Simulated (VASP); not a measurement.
# SiC (F-43m) in VASP: vibrations by perturbation theory with LDA

Aim: the vibrations by perturbation theory of SiC with LDA.

Program: VASP 6.6.1. These are calculated values, not measurements. Logs are shortened: lines on timing, memory, paths and dates and some standing lists are left out, and cuts for length are marked.

## Step 1: The cell of the first run

The structure is cubic, space group F-43m (No. 216). The conventional cell has a = 4.329 Å, b = 4.329 Å, c = 4.329 Å, α = 90.00°, β = 90.00°, γ = 90.00°. Si (site symmetry -43m) has 4 C at 1.87 Å within 2.5 Å. C (site symmetry -43m) has 4 Si at 1.87 Å within 2.5 Å.

## Step 2: Vibrations by perturbation theory, LDA

INCAR

```
SYSTEM = SiC
PREC = Accurate
ENCUT = 600
EDIFF = 1E-8
ISMEAR = 0
SIGMA = 0.01
LREAL = .False.
LASPH = .True.
NELM = 120
ALGO = Normal
ISIF = 2
LWAVE = .False.
LCHARG = .True.
NBANDS = 11
IBRION = 8
NSW = 1
LEPSILON = .True.
GGA_COMPAT = .False.
```

KPOINTS

```
Automatic mesh
0
Gamma
  10 10 10
  0 0 0
```

POSCAR

```
SiC
1.0
    0.0000000000      2.1644838988      2.1644838988
    2.1644838988      0.0000000000      2.1644838988
    2.1644838988      2.1644838988      0.0000000000
Si C
1 1
Direct
    0.7500000000      0.7500000000      0.7500000000
    0.0000000000      0.0000000000      0.0000000000
```

Potentials or basis: VASP PAW LDA potentials, release 64 (Si, C).

Run with:

```console
$ cat potpaw_LDA.64/Si/POTCAR potpaw_LDA.64/C/POTCAR > POTCAR
$ mpirun -np 1 vasp_std > vasp.out
```

OUTCAR:

```text
SYSTEM = SiC
   PREC = Accurate
   ENCUT = 600
   EDIFF = 1E-8
   ISMEAR = 0
   LREAL = .False.
   LASPH = .True.
   NELM = 120
   ISIF = 2
   IBRION = 8
   NSW = 1
   LEPSILON = .True.

 ion  position               nearest neighbor table
   1  0.750  0.750  0.750-   2 1.87   2 1.87   2 1.87   2 1.87
   2  0.000  0.000  0.000-   1 1.87   1 1.87   1 1.87   1 1.87

  LATTYP: Found a face centered cubic cell.
 ALAT       =     4.3289677976

  Lattice vectors:

 A1 = (   0.0000000000,   2.1644838988,   2.1644838988)
 A2 = (   2.1644838988,   0.0000000000,   2.1644838988)
 A3 = (   2.1644838988,   2.1644838988,   0.0000000000)

Analysis of symmetry for initial positions (statically):
=====================================================================
 Subroutine PRICEL returns:
 Original cell was already a primitive cell.

 Routine SETGRP: Setting up the symmetry group for a
 face centered cubic supercell.

 Subroutine GETGRP returns: Found 24 space group operations
 (whereof 24 operations were pure point group operations)
 out of a pool of 48 trial point group operations.

The static configuration has the point symmetry T_d .

Analysis of symmetry for dynamics (positions and initial velocities):
=====================================================================
 Subroutine PRICEL returns:
 Original cell was already a primitive cell.

 Routine SETGRP: Setting up the symmetry group for a
 face centered cubic supercell.

 Subroutine GETGRP returns: Found 24 space group operations
 (whereof 24 operations were pure point group operations)
 out of a pool of 48 trial point group operations.

The dynamic configuration has the point symmetry T_d .

 Subroutine INISYM returns: Found 24 space group operations
 (whereof 24 operations are pure point group operations),
 and found     1 'primitive' translations

----------------------------------------------------------------------------------------

                                     Primitive cell

  volume of cell :      20.2812

  direct lattice vectors                    reciprocal lattice vectors
     0.000000000  2.164483899  2.164483899    -0.231001949  0.231001949  0.231001949
     2.164483899  0.000000000  2.164483899     0.231001949 -0.231001949  0.231001949
     2.164483899  2.164483899  0.000000000     0.231001949  0.231001949 -0.231001949

  length of vectors
     3.061042485  3.061042485  3.061042485     0.400107113  0.400107113  0.400107113

  position of ions in fractional coordinates (direct lattice)
     0.750000000  0.750000000  0.750000000
     0.000000000  0.000000000  0.000000000

  ion indices of the primitive-cell ions
   primitive index   ion index
                 1           1
                 2           2

----------------------------------------------------------------------------------------

 KPOINTS: Automatic mesh

Automatic generation of k-mesh.
 Grid dimensions read from file:
 generate k-points for:   10   10   10

 Generating k-lattice:

[... 484 lines left out ...]

 Free energy of the ion-electron system (eV)
  ---------------------------------------------------
  ---------------------------------------------------
  free energy    TOTEN  =        -0.35367215 eV

  energy without entropy =       -0.35367215

------------------------ aborting loop because EDIFF is reached ----------------------------------------

--------------------------------------- Ionic step        2  -------------------------------------------

------------------------ aborting loop because EDIFF is reached ----------------------------------------

--------------------------------------- Ionic step        3  -------------------------------------------

------------------------ aborting loop because EDIFF is reached ----------------------------------------

 PIEZOELECTRIC TENSOR FIELD DIRECTION 3  (e Angst)
 -----------------------------------------------------------------------------
    -0.00064 -1.25068  0.00000           ( -0.00000 -0.05556  0.00000)
    -1.25068 -0.00064  0.00000           ( -0.05556 -0.00000  0.00000)
     0.00000  0.00000  0.00077           (  0.00000  0.00000 -0.00000)

 PIEZOELECTRIC TENSOR FIELD DIRECTION 3  (C/m^2)
 -----------------------------------------------------------------------------
    -0.00050 -0.98801  0.00000
    -0.98801 -0.00050  0.00000
     0.00000  0.00000  0.00061

--------------------------------------- Ionic step        4  -------------------------------------------

------------------------ aborting loop because EDIFF is reached ----------------------------------------

[... ionic steps 5 to 6 ...]

--------------------------------------- Ionic step        7  -------------------------------------------

 Free energy of the ion-electron system (eV)
  ---------------------------------------------------
  ---------------------------------------------------
  free energy    TOTEN  =        -0.12464245 eV

  energy without entropy =       -0.12464245

------------------------ aborting loop because EDIFF is reached ----------------------------------------

 INTERNAL STRAIN TENSOR  FOR ION    2  DIRECTION 1   (eV/Angst):
 -----------------------------------------------------------------------------
    -0.00827  0.00000  0.00000
     0.00000  0.00351 -8.69364
     0.00000 -8.69364  0.00351

 MACROSCOPIC STATIC DIELECTRIC TENSOR (including local field effects in DFT)
 ------------------------------------------------------
           6.969898    -0.000000     0.000000
           0.000000     6.969898    -0.000000
           0.000000     0.000000     6.969898
 ------------------------------------------------------

 PIEZOELECTRIC TENSOR (including local field effects)  for field in x, y, z        (e  Angst)
          XX          YY          ZZ          XY          YZ          ZX
  --------------------------------------------------------------------------------
  x    -0.00000    -0.00000     0.00000     0.00000    -1.24809     0.00000
  y     0.00000    -0.00000     0.00000     0.00000     0.00000    -1.24809
  z     0.00000     0.00000    -0.00000    -1.24809     0.00000     0.00000

 PIEZOELECTRIC TENSOR (including local field effects)  for field in x, y, z        (C/m^2)
          XX          YY          ZZ          XY          YZ          ZX
  --------------------------------------------------------------------------------
  x    -0.00000    -0.00000     0.00000     0.00000    -0.98597     0.00000
  y     0.00000    -0.00000     0.00000     0.00000     0.00000    -0.98597
  z     0.00000     0.00000    -0.00000    -0.98597     0.00000     0.00000

 BORN EFFECTIVE CHARGES (including local field effects) (in |e|, cummulative output)
 ---------------------------------------------------------------------------------
 ion    1
    1     2.71558     0.00000     0.00000
    2     0.00000     2.71558     0.00000
    3    -0.00000    -0.00000     2.71558
 ion    2
    1    -2.71558     0.00000    -0.00000
    2     0.00000    -2.71558    -0.00000
    3     0.00000     0.00000    -2.71558

 INTERNAL STRAIN TENSOR FOR ION    2 for displacements in x,y,z  (eV/Angst):
          X           Y           Z          XY          YZ          ZX
  --------------------------------------------------------------------------------
  x     0.00000     0.00000     0.00000     0.00000    -8.69364     0.00000
  y     0.00000     0.00000     0.00000     0.00000     0.00000    -8.69364
  z     0.00000     0.00000     0.00000    -8.69364     0.00000     0.00000

 SECOND DERIVATIVES (NOT SYMMETRIZED)
 ------------------------------------
               1X          1Y          1Z          2X          2Y          2Z
  1X   -19.690446    0.000000    0.000000   19.690446    0.000000    0.000000
  1Y     0.000000  -19.690446    0.000000    0.000000   19.690446    0.000000
  1Z     0.000000    0.000000  -19.690446    0.000000    0.000000   19.690446
  2X    19.690816    0.000000    0.000000  -19.690816    0.000000    0.000000
  2Y     0.000000   19.690816    0.000000    0.000000  -19.690816    0.000000
  2Z     0.000000    0.000000   19.690816    0.000000    0.000000  -19.690816

 Eigenvectors and eigenvalues of the dynamical matrix
 ----------------------------------------------------

   1 f  =   23.916911 THz   150.274385 2PiTHz  797.782283 cm-1    98.912352 meV
             X         Y         Z           dx          dy          dz
      3.246726  3.246726  3.246726    -0.000000   -0.547314   -0.000000
      0.000000  0.000000  0.000000     0.000000    0.836928   -0.000000
[... 21 lines left out ...]
   6 f/i=    0.000103 THz     0.000646 2PiTHz    0.003432 cm-1     0.000425 meV
             X         Y         Z           dx          dy          dz
      3.246726  3.246726  3.246726    -0.789551    0.161446    0.225814
      0.000000  0.000000  0.000000    -0.516332    0.105578    0.147672

--------------------------------------------------------------------------------------------------------

 MACROSCOPIC STATIC DIELECTRIC TENSOR IONIC CONTRIBUTION
 ------------------------------------------------------
           3.341482     0.000000    -0.000000
           0.000000     3.341482    -0.000000
          -0.000000    -0.000000     3.341482
 ------------------------------------------------------

 ELASTIC MODULI CONTR FROM IONIC RELAXATION (kBar)
 Direction    XX          YY          ZZ          XY          YZ          ZX
 --------------------------------------------------------------------------------
 XX          -0.0000      0.0000      0.0000     -0.0000      0.0000     -0.0000
 YY           0.0000     -0.0000      0.0000     -0.0000      0.0000      0.0000
 ZZ           0.0000      0.0000     -0.0000      0.0000     -0.0000     -0.0000
 XY          -0.0000     -0.0000      0.0000   -277.7154      0.0000      0.0000
 YZ           0.0000      0.0000     -0.0000      0.0000   -277.7154     -0.0000
 ZX           0.0000      0.0000     -0.0000      0.0000     -0.0000   -277.7154
 --------------------------------------------------------------------------------

 PIEZOELECTRIC TENSOR IONIC CONTR  for field in x, y, z        (C/m^2)
          XX          YY          ZZ          XY          YZ          ZX
  --------------------------------------------------------------------------------
  x    -0.00000    -0.00000     0.00000    -0.00000     0.90645     0.00000
  y    -0.00000    -0.00000     0.00000    -0.00000     0.00000     0.90645
  z     0.00000     0.00000    -0.00000     0.90645    -0.00000    -0.00000
```

It used 150 s of CPU time on 1 thread of Intel(R) Xeon(R) Processor (Emerald Rapids), with other jobs on the host.

What came out:

```yaml
Electronic_dielectric_tensor_diagonal: 6.97
Born_charges_mean_of_the_diagonal: Si +2.72; C -2.72 e
Highest_phonon_frequency_at_Γ_LO-TO_splitting_left_out: 798 cm⁻¹
```

Phonon frequencies in cm⁻¹ (negative: imaginary):
```
              q point        frequencies
(0.000, 0.000, 0.000)  0 0 0 798 798 798
```

Electronic dielectric tensor:
```
6.97 0.00 0.00
0.00 6.97 0.00
0.00 0.00 6.97
```

Born effective charge tensors (e):
atom 1, Si
```
2.72 0.00 0.00
0.00 2.72 0.00
0.00 0.00 2.72
```
atom 2, C
```
-2.72  0.00  0.00
 0.00 -2.72  0.00
 0.00  0.00 -2.72
```
